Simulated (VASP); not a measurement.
Runs of VASP 6.6.1 on Mg. The structure is that of space group Im-3m (No. 229), or close to it. The cells are those of the table. This isn't the form of Mg at room conditions, which is hcp.

| task | cell | k mesh | gap on the mesh (eV) | pressure (GPa) |
| --- | --- | --- | --- | --- |
| single point | a = 3.076 Å, angles 109.5°, 1 atom | 20 × 20 × 20 | none | -0.3 |
| single point | a = 2.716 Å, angles 109.5°, 1 atom | 20 × 20 × 20 | none | 29.9 |
| single point | a = 2.608 Å, angles 109.5°, 1 atom | 16 × 16 × 16 | none | 50.1 |
| single point | a = 3.071 Å, angles 109.5°, 1 atom | 8 × 8 × 8 | none | (a) |
| relaxation of cell and atoms | relaxed to 100 GPa from a = 2.446 Å, angles 109.5°, 1 atom | 20 × 20 × 20 | none | 100.0 |
| single point | a = 2.446 Å, angles 109.5°, 1 atom | 20 × 20 × 20 | none | (b) |

Alike in all rows: level r2SCAN+rVV10; potentials or basis VASP PAW PBE potentials, release 64 (Mg); no spin polarisation; cutoff (eV) 660; smearing gaussian 0.1 eV.

Task: Fill in the values left out.

Result: (a) -0.2; (b) 101.2.

Caveats: the PAW data sets were made with another functional, which shifts forces and pressure a little; the cell stands under pressure (at least some runs); the cell is relaxed towards a set pressure, so the run minimises the enthalpy, not the energy (at least some runs).

A gap of «none» marks levels without a gap at the run's occupations.

Run times: 6 timed runs behind this needed 58 s to 3.7 min of wall time each (median 90 s), on one MPI rank of Intel Xeon (Emerald Rapids) or Intel Xeon 8481C. Launch command: `mpirun -np 1 vasp_std > vasp.out`. The hosts were shared with other jobs, which can slow a run.
